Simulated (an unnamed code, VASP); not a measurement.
**Ru2F: VASP beside the unnamed code**

```xyz
3
Lattice="4.2290 0.0000 0.0000 -2.1145 3.6624 0.0000 0.0000 0.0000 2.5776" Properties=species:S:1:pos:R:3 pbc="T T T"
Ru    0.0000    2.4416    1.2888
Ru    2.1145    1.2208    1.2888
F     0.0000    0.0000    0.0000
```

Change from the starting cell: species swapped into the DyCd2 type (P6/mmm, No. 191).

Alike in both runs: functional PBE; k mesh 12 × 12 × 18; occupations gaussian, width 0.1 eV; no spin polarisation.

The unnamed code relaxed the structure, and its values are those at the end. VASP's run is a single point on that final structure, the one shown.

|  | VASP | unnamed code |
| --- | --- | --- |
| version | VASP 6.6.1 | unnamed code |
| potentials or method | VASP PAW PBE potentials, release 64 (Ru_pv, F) | scalar-relativistic, plane waves, PAW |
| plane-wave cutoff (eV) | 520 | 420 |
| valence electrons in the cell | 35 | 39 |

|  | VASP | unnamed code | unnamed code less VASP |
| --- | --- | --- | --- |
| gap on the k mesh at the Fermi level (eV) | none | none | - |
| pressure (GPa) | 0.0 | 0.0 | -0.01 |

A gap of «none» marks a metal or a gap that the smearing closes. VASP's potentials hold 35 valence electrons a cell and the unnamed code's 39, so a difference there can come from the potentials and not from the codes.

How long it took:

- unnamed code: 57 s of wall time on 1 thread of an Intel Xeon Platinum 8488C (Sapphire Rapids), started by `dft run input.yaml --threads 1 --pin off --max-ram 2560MiB --backend cpu --events-out ev --progress --plain --runs-dir out`.

Each run was timed once on a host shared with other jobs, which can slow it. The unnamed code's time covers its whole relaxation, of 8 steps. The unnamed code was a development build. These times show the scale of the cost.
